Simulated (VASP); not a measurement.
# TiN (Fm-3m) in VASP: further runs

Runs on TiN. Level: PBEsol+D3(BJ). Tasks: single point.

Everything below comes from runs of VASP 6.6.1. Logs are shortened: lines on timing, memory, paths and dates and some standing lists are left out, and cuts for length are marked.

## (1) The cell of the first run

The structure is cubic, space group Fm-3m (No. 225). The conventional cell has a = 4.169 Å, b = 4.169 Å, c = 4.169 Å, α = 90.00°, β = 90.00°, γ = 90.00°. Within 2.8 Å of Ti (site symmetry m-3m) lie 6 N at 2.08 Å. Within 2.8 Å of N (site symmetry m-3m) lie 6 Ti at 2.08 Å.

## (2) Single point, PBEsol+D3(BJ)

File INCAR:

```
SYSTEM = TiN
PREC = Accurate
ENCUT = 600
EDIFF = 1E-6
ISMEAR = 0
SIGMA = 0.1
LREAL = .FALSE.
LASPH = .TRUE.
NELM = 120
ALGO = Normal
ISIF = 2
LWAVE = .FALSE.
LCHARG = .FALSE.
GGA = PS
IVDW = 12
NBANDS = 16
GGA_COMPAT = .FALSE.
```

File KPOINTS:

```
Automatic mesh
0
G
  18 18 18
  0 0 0
```

File POSCAR:

```
TiN
1.0
    0.0000000000      2.0843396331      2.0843396331
    2.0843396331      0.0000000000      2.0843396331
    2.0843396331      2.0843396331      0.0000000000
Ti N
1 1
Direct
    0.0000000000      0.0000000000      0.0000000000
    0.5000000000      0.5000000000      0.5000000000
```

Potentials or basis: VASP PAW PBE potentials, release 64 (Ti_sv, N).

The run is started by

```bash
$ cat potpaw_PBE.64/Ti_sv/POTCAR potpaw_PBE.64/N/POTCAR > POTCAR
$ mpirun -np 1 vasp_std > vasp.out
```

OUTCAR:

```text
SYSTEM = TiN
   PREC = Accurate
   ENCUT = 600
   EDIFF = 1E-6
   ISMEAR = 0
   LREAL = .FALSE.
   LASPH = .TRUE.
   NELM = 120
   ISIF = 2
   GGA = PS
   IVDW = 12
 IVDW          = 12

 ion  position               nearest neighbor table
   1  0.000  0.000  0.000-   2 2.08   2 2.08   2 2.08   2 2.08   2 2.08   2 2.08
   2  0.500  0.500  0.500-   1 2.08   1 2.08   1 2.08   1 2.08   1 2.08   1 2.08

  LATTYP: Found a face centered cubic cell.
 ALAT       =     4.1686792662

  Lattice vectors:

 A1 = (   0.0000000000,   2.0843396331,   2.0843396331)
 A2 = (   2.0843396331,   0.0000000000,   2.0843396331)
 A3 = (   2.0843396331,   2.0843396331,   0.0000000000)

Analysis of symmetry for initial positions (statically):
=====================================================================
 Subroutine PRICEL returns:
 Original cell was already a primitive cell.

 Routine SETGRP: Setting up the symmetry group for a
 face centered cubic supercell.

 Subroutine GETGRP returns: Found 48 space group operations
 (whereof 48 operations were pure point group operations)
 out of a pool of 48 trial point group operations.

The static configuration has the point symmetry O_h .

Analysis of symmetry for dynamics (positions and initial velocities):
=====================================================================
 Subroutine PRICEL returns:
 Original cell was already a primitive cell.

 Routine SETGRP: Setting up the symmetry group for a
 face centered cubic supercell.

 Subroutine GETGRP returns: Found 48 space group operations
 (whereof 48 operations were pure point group operations)
 out of a pool of 48 trial point group operations.

The dynamic configuration has the point symmetry O_h .

 Subroutine INISYM returns: Found 48 space group operations
 (whereof 48 operations are pure point group operations),
 and found     1 'primitive' translations

----------------------------------------------------------------------------------------

                                     Primitive cell

  volume of cell :      18.1107

  direct lattice vectors                    reciprocal lattice vectors
     0.000000000  2.084339633  2.084339633    -0.239884130  0.239884130  0.239884130
     2.084339633  0.000000000  2.084339633     0.239884130 -0.239884130  0.239884130
     2.084339633  2.084339633  0.000000000     0.239884130  0.239884130 -0.239884130

  length of vectors
     2.947701378  2.947701378  2.947701378     0.415491501  0.415491501  0.415491501

  position of ions in fractional coordinates (direct lattice)
     0.000000000  0.000000000  0.000000000
     0.500000000  0.500000000  0.500000000

  ion indices of the primitive-cell ions
   primitive index   ion index
                 1           1
                 2           2

----------------------------------------------------------------------------------------

 KPOINTS: Automatic mesh

Automatic generation of k-mesh.
 Grid dimensions read from file:
 generate k-points for:   18   18   18

 Generating k-lattice:

  Cartesian coordinates                     Fractional coordinates (reciprocal lattice)
    -0.013326896  0.013326896  0.013326896     0.055555556  0.000000000  0.000000000
     0.013326896 -0.013326896  0.013326896     0.000000000  0.055555556  0.000000000
     0.013326896  0.013326896 -0.013326896     0.000000000  0.000000000  0.055555556

  Length of vectors
     0.023082861  0.023082861  0.023082861

  Shift w.r.t. Gamma in fractional coordinates (k-lattice)
     0.000000000  0.000000000  0.000000000

 Subroutine IBZKPT returns following result:
 ===========================================

 Found    195 irreducible k-points:

 Following reciprocal coordinates:
            Coordinates               Weight
  0.000000  0.000000  0.000000      1.000000
  0.055556  0.000000  0.000000      8.000000
  0.111111  0.000000  0.000000      8.000000
  0.166667  0.000000  0.000000      8.000000
  0.222222  0.000000  0.000000      8.000000
  0.277778  0.000000  0.000000      8.000000
[... 16 lines left out ...]
 -0.277778  0.055556  0.000000     24.000000
 -0.222222  0.055556  0.000000     24.000000
 [... further k-points ...]
   k-points           NKPTS =    195   k-points in BZ     NKDIM =    195   number of bands    NBANDS=     16
   number of dos      NEDOS =    301   number of ions     NIONS =      2
   total plane-waves  NPLWV =  13824
   dimension x,y,z NGX =    24 NGY =   24 NGZ =   24
   dimension x,y,z NGXF=    48 NGYF=   48 NGZF=   48
   ions per type =               1   1
   NGX,Y,Z   is equivalent  to a cutoff of  13.54, 13.54, 13.54 a.u.
   NGXF,Y,Z  is equivalent  to a cutoff of  27.07, 27.07, 27.07 a.u.
 SYSTEM =  TiN
   PREC   = accura    normal or accurate (medium, high low for compatibility)
   ISTART =      0    job   : 0-new  1-cont  2-samecut
   ICHARG =      2    charge: 1-file 2-atom 10-const
   ISPIN  =      1    spin polarized calculation?
   LNONCOLLINEAR =      F non collinear calculations
   LSORBIT =      F    spin-orbit coupling
   LASPH  =      T    aspherical Exc in radial PAW
   ENCUT  =  600.0 eV  44.10 Ry    6.64 a.u.   5.89  5.89  5.89*2*pi/ulx,y,z
   NELM   =    120;   NELMIN=  2; NELMDL= -5     # of ELM steps
   EDIFF  = 0.1E-05   stopping-criterion for ELM
   LREAL  =      F    real-space projection
   EDIFFG = 0.1E-04   stopping-criterion for IOM
   NSW    =      0    number of steps for IOM
   IBRION =     -1    ionic relax: 0-MD 1-quasi-New 2-CG
   NFREE  =      0    steps in history (QN), initial steepest desc. (CG)
   ISIF   =      2    stress and relaxation
   ISYM   =      2    0-nonsym 1-usesym 2-fastsym
   POTIM  = 0.5000    time-step for ionic-motion
   TEBEG  =    0.0;   TEEND  =   0.0 temperature during run
   PSTRESS=    0.0 pullay stress
   NELECT =      17.0000    total number of electrons
   NUPDOWN=      -1.0000    fix difference up-down
   EMIN   =  10.00;   EMAX   =-10.00  energy-range for DOS
   EFERMI =   0.00;   METHOD = LEGACY
   ISMEAR =     0;   SIGMA  =   0.10  broadening in eV -4-tet -1-fermi 0-gaus
   EFERMI_NEDOS =   21; number of points for ismear=-14 and -15
   IALGO  =     38    algorithm
   IMIX   =      4    mixing-type and parameters
     AMIX     =   0.40;   BMIX     =  1.00
     AMIX_MAG =   1.60;   BMIX_MAG =  1.00
  volume/ion in A,a.u.               =       9.06        61.11
  Fermi-wavevector in a.u.,A,eV,Ry     =   1.602923  3.029085 34.958293  2.569362
  Thomas-Fermi vector in A             =   2.699667
   LORBIT       =      0    0 simple, 1 ext, 2 COOP (PROOUT), +10 PAW based schemes
   GGA     = PS    functional components
   LHFCALC =     F    Hartree Fock is set to
   AEXX    =    0.0000 exact exchange contribution
   IVDW    =    12    specifies the selected vdW correction
   LEPSILON=     F    determine dielectric tensor
   LRPA    =     F    only Hartree local field effects (RPA)
 non-spin polarized calculation
 Gauss-broadening in eV      SIGMA  =   0.10
  energy-cutoff  :      600.00
  volume of cell :       18.11
 maximum number of plane-waves:       620
   NGX = 11   NGY = 11   NGZ = 11

 number of electron      16.9999998 magnetization

 Free energy of the ion-electron system (eV)
  ---------------------------------------------------
  ext. energy  EPLUGINS =         0.00000000
  ---------------------------------------------------
  free energy    TOTEN  =       -20.77031364 eV

  energy without entropy =      -20.76645333  energy(sigma->0) =      -20.76838349

 E-fermi :  12.0267     XC(G=0): -13.5132

 val. band max:       11.9876275628   @ k =  -0.1667   0.1111   0.0000
 cond. band min:      12.0345062128   @ k =   0.4444   0.2222   0.1111
 fundamental gap:      0.0468786499
 Fermi energy:        12.0266540993

 k-point     1 :       0.0000    0.0000    0.0000
  band No.  band energies     occupation
      1     -45.5037      2.00000
      2     -21.5415      2.00000
      3     -21.5415      2.00000
      4     -21.5415      2.00000
      5      -5.3315      2.00000
      6       9.9432      2.00000
[... 8 lines left out ...]
     15      25.2421      0.00000
     16      32.4784      0.00000

 k-point     2 :       0.0556    0.0000    0.0000
  band No.  band energies     occupation
      1     -45.5000      2.00000
      2     -21.5671      2.00000
      3     -21.5436      2.00000
      4     -21.5436      2.00000
      5      -5.2645      2.00000
      6       9.5520      2.00000
[... 8 lines left out ...]
     15      25.3157      0.00000
     16      32.3743      0.00000

 k-point     3 :       0.1111    0.0000    0.0000
  band No.  band energies     occupation
      1     -45.4892      2.00000
      2     -21.6401      2.00000
      3     -21.5494      2.00000
      4     -21.5494      2.00000
      5      -5.0687      2.00000
      6       8.7286      2.00000
[... 8 lines left out ...]
     15      25.4614      0.00000
     16      32.0905      0.00000

 k-point     4 :       0.1667    0.0000    0.0000
  band No.  band energies     occupation
      1     -45.4726      2.00000
      2     -21.7504      2.00000
      3     -21.5583      2.00000
      4     -21.5583      2.00000
      5      -4.7595      2.00000
      6       7.7597      2.00000
[... 8 lines left out ...]
     15      25.5083      0.00000
     16      31.5053      0.00000

 k-point     5 :       0.2222    0.0000    0.0000
  band No.  band energies     occupation
      1     -45.4522      2.00000
      2     -21.8830      2.00000
      3     -21.5692      2.00000
      4     -21.5692      2.00000
      5      -4.3615      2.00000
      6       6.7599      2.00000
[... 8 lines left out ...]
     15      25.3905      0.00000
     16      30.6367      0.00000

 k-point     6 :       0.2778    0.0000    0.0000
  band No.  band energies     occupation
      1     -45.4304      2.00000
      2     -22.0212      2.00000
      3     -21.5807      2.00000
      4     -21.5807      2.00000
      5      -3.9075      2.00000
      6       5.7991      2.00000
[... 8 lines left out ...]
     15      25.3109      0.00000
     16      29.6119      0.00000

 k-point     7 :       0.3333    0.0000    0.0000
  band No.  band energies     occupation
      1     -45.4098      2.00000
      2     -22.1485      2.00000
      3     -21.5915      2.00000
      4     -21.5915      2.00000
      5      -3.4395      2.00000
      6       4.9353      2.00000
[... 8 lines left out ...]
     15      25.5039      0.00000
     16      28.5968      0.00000

 k-point     8 :       0.3889    0.0000    0.0000
  band No.  band energies     occupation
      1     -45.3929      2.00000
      2     -22.2505      2.00000
      3     -21.6003      2.00000
      4     -21.6003      2.00000
      5      -3.0147      2.00000
      6       4.2292      2.00000
[... 8 lines left out ...]
     15      25.9148      0.00000
     16      27.7359      0.00000

 k-point     9 :       0.4444    0.0000    0.0000
  band No.  band energies     occupation
      1     -45.3819      2.00000
      2     -22.3163      2.00000
      3     -21.6060      2.00000
      4     -21.6060      2.00000
      5      -2.7066      2.00000
      6       3.7535      2.00000
[... 8 lines left out ...]
     15      26.3031      0.00000
     16      27.1532      0.00000
[... 172 lines left out ...]
 k-point    19 :       0.5000    0.0556    0.0000
  band No.  band energies     occupation
      1     -45.3768      2.00000
      2     -22.3271      2.00000
      3     -21.6222      2.00000
      4     -21.6137      2.00000
      5      -2.6368      2.00000
      6       3.6770      2.00000
[... 8 lines left out ...]
     15      26.3244      0.00000
     16      26.9484      0.00000

 k-point    20 :      -0.4444    0.0556    0.0000
  band No.  band energies     occupation
      1     -45.3781      2.00000
      2     -22.3196      2.00000
      3     -21.6264      2.00000
      4     -21.6081      2.00000
      5      -2.6719      2.00000
      6       3.7287      2.00000
[... 8 lines left out ...]
     15      26.2601      0.00000
     16      26.9706      0.00000

 k-point    21 :      -0.3889    0.0556    0.0000
  band No.  band energies     occupation
      1     -45.3868      2.00000
      2     -22.2689      2.00000
      3     -21.6260      2.00000
      4     -21.5991      2.00000
      5      -2.9095      2.00000
      6       4.0872      2.00000
[... 8 lines left out ...]
     15      25.9652      0.00000
     16      27.3236      0.00000

 k-point    22 :      -0.3333    0.0556    0.0000
  band No.  band energies     occupation
      1     -45.4017      2.00000
      2     -22.1803      2.00000
      3     -21.6210      2.00000
      4     -21.5876      2.00000
      5      -3.2871      2.00000
      6       4.6906      2.00000
[... 8 lines left out ...]
     15      25.5715      0.00000
     16      27.9615      0.00000

 k-point    23 :      -0.2778    0.0556    0.0000
  band No.  band energies     occupation
      1     -45.4210      2.00000
      2     -22.0632      2.00000
      3     -21.6120      2.00000
      4     -21.5750      2.00000
      5      -3.7314      2.00000
      6       5.4653      2.00000
[... 8 lines left out ...]
     15      25.3201      0.00000
     16      28.7759      0.00000

 k-point    24 :      -0.2222    0.0556    0.0000
  band No.  band energies     occupation
      1     -45.4424      2.00000
      2     -21.9309      2.00000
      3     -21.5999      2.00000
      4     -21.5628      2.00000
      5      -4.1815      2.00000
      6       6.3459      2.00000
[... 8 lines left out ...]
     15      25.3516      0.00000
     16      29.6504      0.00000

 [... further k-points ...]

------------------------ aborting loop because EDIFF is reached ----------------------------------------

 Edisp (eV)   -0.89335

 E8    (eV) :    -0.5831

  FORCE on cell =-STRESS in cart. coord.  units (eV):
  Direction    XX          YY          ZZ          XY          YZ          ZX
  --------------------------------------------------------------------------------------
  -------------------------------------------------------------------------------------
  Total       0.04198     0.04198     0.04198    -0.00000     0.00000     0.00000
  in kB       3.71355     3.71355     3.71355    -0.00000     0.00000     0.00000
  external pressure =        3.71 kB  Pullay stress =        0.00 kB

 VOLUME and BASIS-vectors are now :
 -----------------------------------------------------------------------------
  energy-cutoff  :      600.00
  volume of cell :       18.11
      direct lattice vectors                 reciprocal lattice vectors
     0.000000000  2.084339633  2.084339633    -0.239884130  0.239884130  0.239884130
     2.084339633  0.000000000  2.084339633     0.239884130 -0.239884130  0.239884130
     2.084339633  2.084339633  0.000000000     0.239884130  0.239884130 -0.239884130

 POSITION                                       TOTAL-FORCE (eV/Angst)
 -----------------------------------------------------------------------------------
      0.00000      0.00000      0.00000        -0.000000     -0.000000      0.000000
      2.08434      2.08434      2.08434         0.000000      0.000000     -0.000000
 -----------------------------------------------------------------------------------
    total drift:                                0.000000     -0.000000     -0.000000

  FREE ENERGIE OF THE ION-ELECTRON SYSTEM (eV)
  ---------------------------------------------------
  free  energy   TOTEN  =       -21.6636629149 eV

  energy  without entropy=      -21.6598026059  energy(sigma->0) =      -21.66173276
```

Run time: 50 s. Hardware: 1 thread of Intel Xeon 8481C, shared host; peak memory 0.2 GiB.

What came out:

- Free energy: -21.6637 eV
- Pressure: 0.4 GPa
- Band gap on the k mesh: zero (an odd number of electrons rules out a gap without spin polarisation)
- Dispersion energy per atom: -0.447 eV

Levels at points of the mesh, in eV from the Fermi level:
| k point | band 5 | band 6 | band 7 | band 8 | band 9 | band 10 | band 11 | band 12 | band 13 | band 14 |
| --- | --- | --- | --- | --- | --- | --- | --- | --- | --- | --- |
| (0.00, 0.00, 0.00) | -17.36 | -2.08 | -2.08 | -2.08 | -0.68 | -0.68 | -0.68 | 0.62 | 0.62 | 6.00 |
| (0.50, 0.00, 0.00) | -14.62 | -8.44 | -5.77 | -5.77 | 1.85 | 1.85 | 2.59 | 6.20 | 6.20 | 6.25 |
| (0.50, 0.50, 0.00) | -15.91 | -5.95 | -3.35 | -3.29 | -3.29 | 1.79 | 2.63 | 2.63 | 4.06 | 11.25 |

Caveat: the PAW data sets were made with another functional, which shifts forces and pressure a little; an odd number of electrons without spin polarisation forces a metal; a magnetic or distorted state may lie lower.

## (3) Single point, PBEsol+D3(BJ)

This run uses another cell than the first one, of 9.33 Å³/atom.

File INCAR:

```
SYSTEM = TiN
PREC     = Accurate       ! precision mode
ENCUT    = 600            ! plane-wave cutoff, eV
EDIFF    = 1E-6           ! SCF threshold, eV
ISMEAR   = 0              ! smearing method
SIGMA    = 0.1            ! smearing width, eV
LREAL    = .FALSE.        ! projectors in reciprocal space
LASPH    = .TRUE.         ! aspherical terms in the spheres
NELM     = 120            ! most SCF steps
ALGO     = Normal         ! electronic algorithm
ISIF     = 2              ! what is computed and relaxed
LWAVE    = .FALSE.        ! write WAVECAR
LCHARG   = .FALSE.        ! write CHGCAR
GGA      = PS             ! functional
IVDW     = 12             ! dispersion correction
NBANDS   = 16             ! bands
GGA_COMPAT= .FALSE.
```

File KPOINTS:

```
regular mesh
0
G
  8 8 8
  0 0 0
```

File POSCAR:

```
TiN
1.0
    0.0000000000      2.1050000000      2.1050000000
    2.1050000000      0.0000000000      2.1050000000
    2.1050000000      2.1050000000      0.0000000000
Ti N
1 1
Direct
    0.0000000000      0.0000000000      0.0000000000
    0.5000000000      0.5000000000      0.5000000000
```

Potentials or basis: VASP PAW PBE potentials, release 64 (Ti_sv, N).

The run is started by

```bash
$ cat potpaw_PBE.64/Ti_sv/POTCAR potpaw_PBE.64/N/POTCAR > POTCAR
$ mpirun -np 1 vasp_std > vasp.out
```

Run time: 9.5 s. Hardware: 1 thread of Intel Xeon 8481C, shared host; peak memory 0.15 GiB.

Results (log left out):

* Free energy: -21.6395 eV
* Pressure: -8.3 GPa
* Band gap on the k mesh: zero (an odd number of electrons rules out a gap without spin polarisation)
* Dispersion energy per atom: -0.434 eV

Levels at points of the mesh, in eV from the Fermi level:
```tsv
k point	band 5	band 6	band 7	band 8	band 9	band 10	band 11	band 12	band 13	band 14
(0.00, 0.00, 0.00)	-17.20	-2.07	-2.07	-2.07	-0.66	-0.66	-0.66	0.58	0.58	5.63
(0.50, 0.00, 0.00)	-14.60	-8.27	-5.62	-5.62	1.76	1.76	2.46	5.94	5.94	6.09
(0.50, 0.50, 0.00)	-15.76	-5.91	-3.27	-3.27	-3.22	1.70	2.50	2.50	3.81	10.81
```

Caveat: the cell stands under tension; the PAW data sets were made with another functional, which shifts forces and pressure a little; an odd number of electrons without spin polarisation forces a metal; a magnetic or distorted state may lie lower.

The gap in the log of VASP goes by the Fermi energy; the results here count the filled bands.